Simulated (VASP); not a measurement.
# CoSi2 (Fm-3m) in VASP: further runs, part 3 of 3

VASP 6.6.1. Earlier steps stand in the parts before.

## 5. Single point, PBEsol, collinear spin, ferromagnetic start (13.64 Å³/atom)

This run uses another cell than the first one, of 13.64 Å³/atom.

Input file INCAR:

```
PREC = Accurate
ENCUT = 520
EDIFF = 1E-6
ISMEAR = -1
SIGMA = 0.05
LREAL = False
LASPH = True
NELM = 150
ALGO = Normal
ISIF = 2
LWAVE = False
LCHARG = False
ISPIN = 2
MAGMOM = 2 0 0
LORBIT = 11
LMAXMIX = 4
GGA = PS
NBANDS = 20
```

Input file KPOINTS:

```
regular mesh
0
Gamma
  11 11 11
```

Input file POSCAR:

```
CoSi2
1.0
    0.0000000000      2.7351113962      2.7351113962
    2.7351113962      0.0000000000      2.7351113962
    2.7351113962      2.7351113962      0.0000000000
Co Si
1 2
Direct
    0.0000000000      0.0000000000      0.0000000000
    0.2500000000      0.2500000000      0.2500000000
    0.7500000000      0.7500000000      0.7500000000
```

Potentials or basis: VASP PAW PBE potentials, release 64 (Co, Si).

Run with:

```bash
cat potpaw_PBE.64/Co/POTCAR potpaw_PBE.64/Si/POTCAR > POTCAR
mpirun -np 1 vasp_std > vasp.out
```

OUTCAR:

```text
PREC = Accurate
   ENCUT = 520
   EDIFF = 1E-6
   ISMEAR = -1
   LREAL = False
   LASPH = True
   NELM = 150
   ISIF = 2
   ISPIN = 2
   LORBIT = 11
   GGA = PS

 ion  position               nearest neighbor table
   1  0.000  0.000  0.000-   3 2.37   3 2.37   3 2.37   2 2.37   3 2.37   2 2.37   2 2.37   2 2.37

   2  0.250  0.250  0.250-   1 2.37   1 2.37   1 2.37   1 2.37   3 2.74   3 2.74   3 2.74   3 2.74
                             3 2.74   3 2.74
   3  0.750  0.750  0.750-   1 2.37   1 2.37   1 2.37   1 2.37   2 2.74   2 2.74   2 2.74   2 2.74
                             2 2.74   2 2.74

  LATTYP: Found a face centered cubic cell.
 ALAT       =     5.4702227924

  Lattice vectors:

 A1 = (   0.0000000000,   2.7351113962,   2.7351113962)
 A2 = (   2.7351113962,   0.0000000000,   2.7351113962)
 A3 = (   2.7351113962,   2.7351113962,   0.0000000000)

Analysis of symmetry for initial positions (statically):
=====================================================================
 Subroutine PRICEL returns:
 Original cell was already a primitive cell.

 Routine SETGRP: Setting up the symmetry group for a
 face centered cubic supercell.

 Subroutine GETGRP returns: Found 48 space group operations
 (whereof 48 operations were pure point group operations)
 out of a pool of 48 trial point group operations.

The static configuration has the point symmetry O_h .

Analysis of symmetry for dynamics (positions and initial velocities):
=====================================================================
 Subroutine PRICEL returns:
 Original cell was already a primitive cell.

 Routine SETGRP: Setting up the symmetry group for a
 face centered cubic supercell.

 Subroutine GETGRP returns: Found 48 space group operations
 (whereof 48 operations were pure point group operations)
 out of a pool of 48 trial point group operations.

The dynamic configuration has the point symmetry O_h .

Analysis of structural, dynamic, and magnetic symmetry:
[... 156 lines left out ...]
  ---------------------------------------------------
  ext. energy  EPLUGINS =         0.00000000
  ---------------------------------------------------
  free energy    TOTEN  =       -20.82596764 eV

  energy without entropy =      -20.81668828  energy(sigma->0) =      -20.82132796

 E-fermi :   9.1627     XC(G=0): -11.5692

 val. band max:        9.1606873328   @ k =   0.3636   0.1818   0.0000
 cond. band min:       9.2323434012   @ k =   0.2727   0.1818   0.0909
 fundamental gap:      0.0716560684
 Fermi energy:         9.1627433566

 spin component 1

 k-point     1 :       0.0000    0.0000    0.0000
  band No.  band energies     occupation
      1      -3.4714      1.00000
      2       5.3602      1.00000
      3       5.3602      1.00000
      4       5.3602      1.00000
      5       7.4602      1.00000
      6       7.4602      1.00000
[... 541 lines left out ...]
     19      22.8728      0.00000
     20      24.6429      0.00000

 [... further k-points ...]

 spin component 2

 k-point     1 :       0.0000    0.0000    0.0000
  band No.  band energies     occupation
      1      -3.4714      1.00000
      2       5.3601      1.00000
      3       5.3601      1.00000
      4       5.3601      1.00000
      5       7.4603      1.00000
      6       7.4603      1.00000
[... 541 lines left out ...]
     19      22.8727      0.00000
     20      24.6431      0.00000

 [... further k-points ...]
[... 5 lines left out ...]
  --------------------------------------------------------------------------------------
  -------------------------------------------------------------------------------------
  Total       -3.5394793     -3.5394793     -3.5394793      0.0000000      0.0000000      0.0000000
  in kB     -138.5781965   -138.5781965   -138.5781965      0.0000000      0.0000000      0.0000000
  external PRESSURE =    -138.5781965 kB  Pullay stress =       0.0000000 kB

 VOLUME and BASIS-vectors are now :
 -----------------------------------------------------------------------------
  energy-cutoff  :      520.00
  volume of cell :       40.92
      direct lattice vectors                 reciprocal lattice vectors
     0.000000000  2.735111396  2.735111396    -0.182807911  0.182807911  0.182807911
     2.735111396  0.000000000  2.735111396     0.182807911 -0.182807911  0.182807911
     2.735111396  2.735111396  0.000000000     0.182807911  0.182807911 -0.182807911

 POSITION                                       TOTAL-FORCE (eV/Angst)
 -----------------------------------------------------------------------------------
      0.00000      0.00000      0.00000         0.000000     -0.000000      0.000000
      1.36756      1.36756      1.36756        -0.000000     -0.000000     -0.000000
      4.10267      4.10267      4.10267         0.000000      0.000000      0.000000
 -----------------------------------------------------------------------------------
    total drift:                                0.000000     -0.000000     -0.000000

  FREE ENERGIE OF THE ION-ELECTRON SYSTEM (eV)
  ---------------------------------------------------
  free  energy   TOTEN  =       -20.8259676374 eV

  energy  without entropy=      -20.8166882790  energy(sigma->0) =      -20.82132796

 total charge

# of ion       s       p       d       tot
------------------------------------------
    1        0.511   0.650   7.540   8.700
    2        0.720   0.830   0.000   1.550
    3        0.720   0.830   0.000   1.550
--------------------------------------------------
tot          1.950   2.310   7.540  11.801

 magnetization (x)

# of ion       s       p       d       tot
------------------------------------------
    1        0.000   0.000  -0.000  -0.000
    2       -0.000  -0.000   0.000  -0.000
    3       -0.000  -0.000   0.000  -0.000
--------------------------------------------------
tot         -0.000  -0.000  -0.000  -0.000
```

OSZICAR:

```text
N       E                     dE             d eps       ncg     rms          rms(c)
DAV:   1     0.654008036459E+02    0.65401E+02   -0.65631E+03  4488   0.801E+02
DAV:   2    -0.177320269701E+02   -0.83133E+02   -0.72657E+02  4788   0.182E+02
DAV:   3    -0.220987931025E+02   -0.43668E+01   -0.42181E+01  5380   0.446E+01
DAV:   4    -0.221731774261E+02   -0.74384E-01   -0.74225E-01  5288   0.525E+00
DAV:   5    -0.221753855535E+02   -0.22081E-02   -0.22078E-02  5672   0.977E-01    0.162E+01
DAV:   6    -0.282834919258E+02   -0.61081E+01   -0.22145E+01  5028   0.942E+01    0.226E+01
DAV:   7    -0.208768650207E+02    0.74066E+01   -0.11105E+01  5612   0.716E+01    0.332E+00
DAV:   8    -0.208667611799E+02    0.10104E-01   -0.79510E-01  5828   0.680E+00    0.212E+00
DAV:   9    -0.208260776731E+02    0.40684E-01   -0.10705E-01  5424   0.446E+00    0.761E-01
DAV:  10    -0.208262110942E+02   -0.13342E-03   -0.42753E-03  5924   0.681E-01    0.324E-01
DAV:  11    -0.208259212071E+02    0.28989E-03   -0.52088E-04  5952   0.259E-01    0.137E-01
DAV:  12    -0.208259848833E+02   -0.63676E-04   -0.18676E-04  5592   0.159E-01    0.671E-02
DAV:  13    -0.208259686164E+02    0.16267E-04   -0.19639E-05  5708   0.549E-02    0.192E-02
DAV:  14    -0.208259676374E+02    0.97905E-06   -0.14016E-06  4188   0.128E-02
   1 F= -.20825968E+02 E0= -.20821328E+02  d E =-.927936E-02  mag=    -0.0004
```

stdout:

```text
POSCAR found type information on POSCAR CoSi
 POSCAR found :  2 types and       3 ions
 scaLAPACK will be used
 -----------------------------------------------------------------------------
|                                                                             |
|                                                                             |
|     You enforced a specific xc type in the INCAR file but a different       |
|     I HOPE YOU KNOW WHAT YOU ARE DOING!                                     |
|                                                                             |
 -----------------------------------------------------------------------------

 LDA part: xc-table for (Slater+PW92), standard interpolation
 POSCAR, INCAR and KPOINTS ok, starting setup
 FFT: planning ... GRIDC
 FFT: planning ... GRID_SOFT
 FFT: planning ... GRID
 WAVECAR not read
 entering main loop
```

Run time: 60 s. Hardware: 1 thread of AMD EPYC 9R45 (Zen 5), shared host; peak memory 0.2 GiB.

What came out:

| Item | Value |
| --- | --- |
| Free energy | -20.8260 eV |
| Pressure | -13.9 GPa |
| Net moment | 0.00 μB per cell |
| Valence electrons inside the program's atomic spheres | Co 8.70; Si 1.55 |

Levels at points of the mesh, in eV from the Fermi level:
Spin up:
```tsv
k point	band 6	band 7	band 8	band 9	band 10	band 11	band 12	band 13
(0.00, 0.00, 0.00)	-1.70	0.20	3.19	3.19	3.19	3.41	3.41	3.41
```
Spin down:
| k point | band 5 | band 6 | band 7 | band 8 | band 9 | band 10 | band 11 | band 12 | band 13 | band 14 |
| --- | --- | --- | --- | --- | --- | --- | --- | --- | --- | --- |
| (0.00, 0.00, 0.00) | -1.70 | -1.70 | 0.19 | 3.19 | 3.19 | 3.19 | 3.41 | 3.41 | 3.41 | 5.41 |

Caveat: the cell stands under tension; the moments typed at the start vanished in this run; the PAW data sets were made with another functional, which shifts forces and pressure a little.
